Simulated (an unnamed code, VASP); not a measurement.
# Ca2Ta: VASP beside the unnamed code

INCAR

```
PREC = Accurate
ENCUT = 600
EDIFF = 1E-6
ISMEAR = 0
SIGMA = 0.1
LREAL = F
LASPH = T
NELM = 60
ALGO = Fast
ISIF = 3
LWAVE = F
LCHARG = F
GGA = PE
IBRION = 2
NSW = 100
EDIFFG = -0.01
```

File KPOINTS:

```
regular mesh
0
Gamma
  8 8 8
```

File POSCAR:

```
Ca2Ta
1.0
    0.0000000000      4.3490687698      4.3490687698
    4.3490687698      0.0000000000      4.3490687698
    4.3490687698      4.3490687698      0.0000000000
Ca Ta
4 2
Direct
    0.1250000000      0.1250000000      0.1250000000
    0.6250000000      0.1250000000      0.1250000000
    0.1250000000      0.1250000000      0.6250000000
    0.1250000000      0.6250000000      0.1250000000
    0.5000000000      0.5000000000      0.5000000000
    0.7500000000      0.7500000000      0.7500000000
```

Input for the unnamed code:

```yaml
crystal:
  lattice:
    - [0.0, 4.3490687698, 4.3490687698]
    - [4.3490687698, 0.0, 4.3490687698]
    - [4.3490687698, 4.3490687698, 0.0]
  atoms:
    - { symbol: Ca, position: [0.125, 0.125, 0.125] }
    - { symbol: Ca, position: [0.625, 0.125, 0.125] }
    - { symbol: Ca, position: [0.125, 0.125, 0.625] }
    - { symbol: Ca, position: [0.125, 0.625, 0.125] }
    - { symbol: Ta, position: [0.5, 0.5, 0.5] }
    - { symbol: Ta, position: [0.75, 0.75, 0.75] }
basis:
  ecutwfc: 420
kpoints:
  mp_grid: { grid: [8, 8, 8] }
hamiltonian:
  xc: pbe
scf:
  occupations: { method: gaussian, width: 0.1 }
output:
  forces: true
  stress: true
  eigenvalues: true
relax:
  adjacent_minimum: "off"
  f_tol: 0.01
  max_steps: 80
  cell: { stress_tol: 0.05 }
```

Alike in both runs: task relaxation of cell and atoms; functional PBE; k mesh 8 × 8 × 8; occupations gaussian, width 0.1 eV; no spin polarisation.

|  | VASP | unnamed code |
| --- | --- | --- |
| version | VASP 6.6.1 | unnamed code |
| potentials or method | VASP PAW PBE potentials, release 64 (Ca_sv, Ta_pv) | scalar-relativistic, plane waves, PAW |
| plane-wave cutoff (eV) | 600 | 420 |
| valence electrons in the cell | 62 | 66 |

```tsv
	VASP	unnamed code	unnamed code less VASP
gap on the k mesh at the Fermi level, each at its own relaxed structure (eV)	none	none	-
relaxed volume (Å³/atom)	27.42	27.42	0.000
relaxed length of the cell vector where the two differ most in proportion (Å)	6.151	6.151	0.0000
```

A gap of «none» marks a metal or a gap that the smearing closes. VASP's potentials hold 62 valence electrons a cell and the unnamed code's 66, so a difference there can come from the potentials and not from the codes.

Neither program's run includes spin-orbit coupling. Noted on VASP's run: the relaxation stopped at its first step, so nothing moved.

Cost of the runs:

|  | VASP | unnamed code |
| --- | --- | --- |
| wall time | not given | 31 s |
| run on | 1 core | 1 thread |
| processor | Intel Xeon 6975P-C (Granite Rapids) | Arm Neoverse V1 |
| launch command | `mpirun -np 1 vasp_std > vasp.out` | `dft run input.yaml --threads 1 --pin off --max-ram 2560MiB --backend cpu --events-out ev --progress --plain --runs-dir out` |

Each time is that of a single run on a shared host, so it is rough. The unnamed code's time covers its whole relaxation, of 2 steps. The unnamed code was a development build. These times show the scale of the cost.
